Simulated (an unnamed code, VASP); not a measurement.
# Al8H: VASP beside the unnamed code

```
CELL_PARAMETERS angstrom
5.71352 0.00000 0.00000
0.00000 8.08013 0.00000
0.00000 0.00000 22.24328
ATOMIC_POSITIONS crystal
Al 0.25000 0.25000 0.17983
Al 0.25000 0.75000 0.17983
Al 0.75000 0.25000 0.17983
Al 0.75000 0.75000 0.17983
Al 0.00000 0.00000 0.24405
Al 0.00000 0.50000 0.24405
Al 0.50000 0.00000 0.24405
Al 0.50000 0.50000 0.24405
Al 0.25000 0.25000 0.31026
Al 0.25000 0.75000 0.31026
Al 0.75000 0.25000 0.31026
Al 0.75000 0.75000 0.31026
Al 0.00000 0.00000 0.37060
Al 0.00000 0.50000 0.37060
Al 0.50000 0.00000 0.37060
Al 0.50000 0.50000 0.37060
H 0.75000 0.90749 0.44837
H 0.75000 0.09251 0.44837
```

Alike in both runs: task single point; functional PBE; k mesh 5 × 4 × 1; occupations gaussian, width 0.1 eV; no spin polarisation.

```csv
,VASP,unnamed code
version,VASP 6.6.1,unnamed code
potentials or method,"VASP PAW PBE potentials, release 64 (Al, H)","scalar-relativistic, plane waves, PAW"
plane-wave cutoff (eV),520,420
valence electrons in the cell,50,50
```

```tsv
	VASP	unnamed code	unnamed code less VASP
gap on the k mesh at the Fermi level (eV)	none	none	-
rms of the force components (eV/Å)	0.333	0.332	-0.0006
```

Atom by atom the forces differ by 0.001 eV/Å (rms over components). A gap of «none» marks a metal or a gap that the smearing closes.

Time and hardware:

- unnamed code: 37 s of wall time on 1 thread of an Arm Neoverse V2, started by `dft run input.yaml --threads 1 --pin off --max-ram 3072MiB --backend cpu --events-out ev --progress --plain --runs-dir out`.

Each time is that of a single run on a shared host, so it is rough. A time includes anything else that the run computed. The unnamed code was a development build.
